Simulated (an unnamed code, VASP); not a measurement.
# Two plane-wave programs on HgTe

Contents of INCAR:

```
SYSTEM = HgTe
PREC = Accurate
ENCUT = 520
EDIFF = 1E-6
ISMEAR = -1
SIGMA = 0.02
LREAL = .FALSE.
LASPH = .TRUE.
NELM = 80
ALGO = Normal
ISIF = 2
LWAVE = .FALSE.
LCHARG = .FALSE.
GGA = PS
NBANDS = 16
```

KPOINTS

```
regular mesh
0
G
  8 8 8
  0 0 0
```

POSCAR

```
HgTe
1.0
   -3.0456030000      3.0456030000      1.5594100000
    3.0456030000     -3.0456030000      1.5594100000
    3.0456030000      3.0456030000     -1.5594100000
Hg Te
1 1
Direct
    0.2820634086      0.7820634086      0.5000000000
    0.0000000000      0.0000000000      0.0000000000
```

Input for the unnamed code:

```yaml
crystal:
  lattice:
    - [-3.045603, 3.045603, 1.55941]
    - [3.045603, -3.045603, 1.55941]
    - [3.045603, 3.045603, -1.55941]
  atoms:
    - { symbol: Hg, position: [0.2820634085968411, 0.7820634085968411, 0.5] }
    - { symbol: Te, position: [0.0, 0.0, 0.0] }
basis:
  ecutwfc: 550.0
kpoints:
  mp_grid:
    grid: [8, 8, 8]
hamiltonian:
  xc: pbesol
  pseudopotentials:
    kind: paw
scf:
  convergence:
    dr2_threshold: 1.0e-10
  occupations:
    method: fermi_dirac
    width: 0.02
output:
  forces: true
```

Alike in both runs: task single point; functional PBEsol; k mesh 8 × 8 × 8; occupations fermi-dirac, width 0.02 eV; no spin polarisation.

|  | VASP | unnamed code |
| --- | --- | --- |
| version | VASP 6.6.1 | unnamed code |
| potentials or method | VASP PAW PBE potentials, release 64 (Hg, Te), cutoff 520 eV | plane waves, PAW |
| valence electrons in the cell | 18 | 36 |

|  | VASP | unnamed code | unnamed code less VASP |
| --- | --- | --- | --- |
| rms of the force components (eV/Å) | 0.007 | 0.007 | +0.0003 |

VASP's potentials were made for PBE, not for PBEsol. Atom by atom the forces differ by 0.000 eV/Å (rms over components). VASP's potentials hold 18 valence electrons a cell and the unnamed code's 36, so a difference there can come from the potentials and not from the codes.

Neither program's run includes spin-orbit coupling.

Time and hardware:

|  | unnamed code | VASP |
| --- | --- | --- |
| wall time | 17 s | not given |
| run on | 1 thread | 1 core |
| processor | Arm Neoverse V1 | Intel Xeon Platinum 8375C (Ice Lake) |
| launch command | not recorded | `mpirun -np 1 vasp_std > vasp.out` |

Each run was timed once on a host shared with other jobs, which can slow it. A run may also have computed things that aren't shown. The unnamed code was a development build.
